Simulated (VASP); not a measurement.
# Be7S: relaxation of cell and atoms with PBE

Be7S:

```xyz
8
Lattice="0.0000 3.2601 3.2601 3.2601 0.0000 3.2601 3.2601 3.2601 0.0000" Properties=species:S:1:pos:R:3 pbc="T T T"
Be    0.0000    1.6301    1.6301
Be    3.2601    1.6301    1.6301
Be    1.6301    0.0000    1.6301
Be    1.6301    3.2601    1.6301
Be    1.6301    1.6301    0.0000
Be    1.6301    1.6301    3.2601
Be    3.2601    3.2601    3.2601
S     0.0000    0.0000    0.0000
```

The cell was generated, and may not be a known phase.

```json
{
 "Program": "VASP 6.6.1",
 "Task": "relaxation of cell and atoms",
 "Functional": "PBE",
 "Potentials or basis": "VASP PAW PBE potentials, release 64 (Be, S)",
 "Cutoff": "600 eV",
 "k mesh": "4 × 4 × 4",
 "Occupations": "gaussian, width 0.2 eV",
 "Spin": "no spin polarisation",
 "Dipole correction": "no",
 "Further INCAR settings": "ALGO = Normal; EDIFF = 1e-07; IBRION = 2; EDIFFG = -0.08; NSW = 36; ISIF = 3"
}
```

```yaml
Relaxed_volume: 9.26 Å³/atom
Relaxed_cell: a = 4.714 Å, b = 4.714 Å, c = 4.714 Å, α = 60.00°, β = 60.00°, γ = 60.00°
Space_group_after_relaxing_to_0.1_Å: Fm-3m (No. 225)
Energy_gained_by_relaxing: 16.5 meV/atom
Ionic_steps: 2
Pressure_after_relaxing: 0.6 GPa
Band_gap_on_the_k_mesh: zero (bands 10 and 11 overlap by 1.79 eV)
```

Step by step:
```
step  energy change (eV)  largest force (eV/Å)  pressure (GPa)  volume (Å³)
   1              0.0000                0.0000            8.59        69.30
   2             -0.1318                0.0000            0.65        74.06
```

Final structure:
```
CELL_PARAMETERS angstrom
0.00000 3.33317 3.33317
3.33317 0.00000 3.33317
3.33317 3.33317 0.00000
ATOMIC_POSITIONS crystal
Be 0.50000 0.00000 0.00000
Be 0.00000 0.50000 0.50000
Be 0.00000 0.50000 0.00000
Be 0.50000 0.00000 0.50000
Be 0.00000 0.00000 0.50000
Be 0.50000 0.50000 0.00000
Be 0.50000 0.50000 0.50000
S 0.00000 0.00000 0.00000
```

Levels at points of the mesh, in eV from the Fermi level:
```tsv
k point	band 6	band 7	band 8	band 9	band 10	band 11	band 12	band 13	band 14	band 15
(0.00, 0.00, 0.00)	-4.38	-2.57	-2.57	-2.57	-0.79	-0.79	-0.79	2.31	2.31	2.83
(0.50, 0.00, 0.00)	-3.65	-3.65	-3.62	-1.70	-0.29	1.27	1.27	2.20	2.20	5.21
(0.50, 0.50, 0.00)	-5.69	-1.16	-0.84	-0.84	0.47	0.47	1.30	2.01	3.67	3.67
```

Wall time 66 s on 1 thread of Intel Xeon 8481C, with other jobs on the host, peak memory 0.23 GiB.

Caveat: the k points lie up to 0.41 Å⁻¹ apart in the final cell, too coarse for converged energies and pressures of a metal.
